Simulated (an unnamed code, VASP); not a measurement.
**Mg4S: VASP beside the unnamed code**

The input INCAR:

```
ALGO = Normal
EDIFF = 1E-7
EDIFFG = -0.08
ENCUT = 600
GGA = PE
GGA_COMPAT = False
IBRION = 2
ISIF = 3
ISMEAR = 0
LASPH = True
LCHARG = False
LREAL = False
LWAVE = False
NELM = 120
NELMIN = 4
NSW = 36
PREC = Accurate
SIGMA = 0.2
```

Contents of KPOINTS:

```
k-points
0
Gamma
  3 3 3
```

The input POSCAR:

```
Mg4S
1.0
    0.0000000000      4.5262473300      4.5262473300
    4.5262473300      0.0000000000      4.5262473300
    4.5262473300      4.5262473300      0.0000000000
Mg S
8 2
Direct
    0.5483129700      0.9516870300      0.9516870300
    0.9516870300      0.5483129700      0.5483129700
    0.9516870300      0.5483129700      0.9516870300
    0.5483129700      0.9516870300      0.5483129700
    0.9516870300      0.9516870300      0.5483129700
    0.5483129700      0.5483129700      0.9516870300
    0.0000000000      0.0000000000      0.0000000000
    0.2500000000      0.2500000000      0.2500000000
    0.7500000000      0.7500000000      0.7500000000
    0.5000000000      0.5000000000      0.5000000000
```

Input for the unnamed code:

```yaml
crystal:
  lattice:
    - [0.0, 4.52624733, 4.52624733]
    - [4.52624733, 0.0, 4.52624733]
    - [4.52624733, 4.52624733, 0.0]
  atoms:
    - { symbol: Mg, position: [0.54831297, 0.95168703, 0.95168703] }
    - { symbol: Mg, position: [0.95168703, 0.54831297, 0.54831297] }
    - { symbol: Mg, position: [0.95168703, 0.54831297, 0.95168703] }
    - { symbol: Mg, position: [0.54831297, 0.95168703, 0.54831297] }
    - { symbol: Mg, position: [0.95168703, 0.95168703, 0.54831297] }
    - { symbol: Mg, position: [0.54831297, 0.54831297, 0.95168703] }
    - { symbol: Mg, position: [0.0, 0.0, 0.0] }
    - { symbol: Mg, position: [0.25, 0.25, 0.25] }
    - { symbol: S, position: [0.75, 0.75, 0.75] }
    - { symbol: S, position: [0.5, 0.5, 0.5] }
basis:
  ecutwfc: 420
kpoints:
  mp_grid: { grid: [3, 3, 3] }
hamiltonian:
  xc: pbe
scf:
  occupations: { method: gaussian, width: 0.2 }
  lower_state_search: "off"
output:
  forces: true
  stress: true
  eigenvalues: true
relax:
  adjacent_minimum: "off"
  f_tol: 0.08
  max_steps: 16
  cell: { stress_tol: 0.8 }
```

Alike in both runs: task relaxation of cell and atoms; functional PBE; k mesh 3 × 3 × 3; occupations gaussian, width 0.2 eV; no spin polarisation.

|  | VASP | unnamed code |
| --- | --- | --- |
| version | VASP 6.6.1 | unnamed code |
| potentials or method | VASP PAW PBE potentials, release 64 (Mg, S) | scalar-relativistic, plane waves, PAW |
| plane-wave cutoff (eV) | 600 | 420 |
| valence electrons in the cell | 28 | 92 |

```csv
,VASP,unnamed code,unnamed code less VASP
"gap on the k mesh at the Fermi level, each at its own relaxed structure (eV)",none,none,-
relaxed volume (Å³/atom),27.01,26.85,-0.155
relaxed length of the cell vector where the two differ most in proportion (Å),7.255,7.241,-0.0140
```

A gap of «none» marks a metal or a gap that the smearing closes. VASP's potentials hold 28 valence electrons a cell and the unnamed code's 92, so a difference there can come from the potentials and not from the codes.

The k mesh is coarse, so the values compare programs but aren't converged. Noted on VASP's run: the volume moved by over 15 %.

How long it took:

|  | VASP | unnamed code |
| --- | --- | --- |
| wall time | not given | 61 s |
| run on | 1 core | 1 thread |
| processor | AMD EPYC (Zen 3) | AMD EPYC (Zen 3) |
| launch command | `mpirun -np 1 vasp_std > vasp.out` | `dft run input.yaml --threads 1 --pin off --max-ram 2560MiB --backend cpu --events-out ev --progress --plain --runs-dir out` |

Each run was timed once on a host shared with other jobs, which can slow it. The unnamed code's time covers its whole relaxation, of 6 steps. The unnamed code was a development build. These times show the scale of the cost.
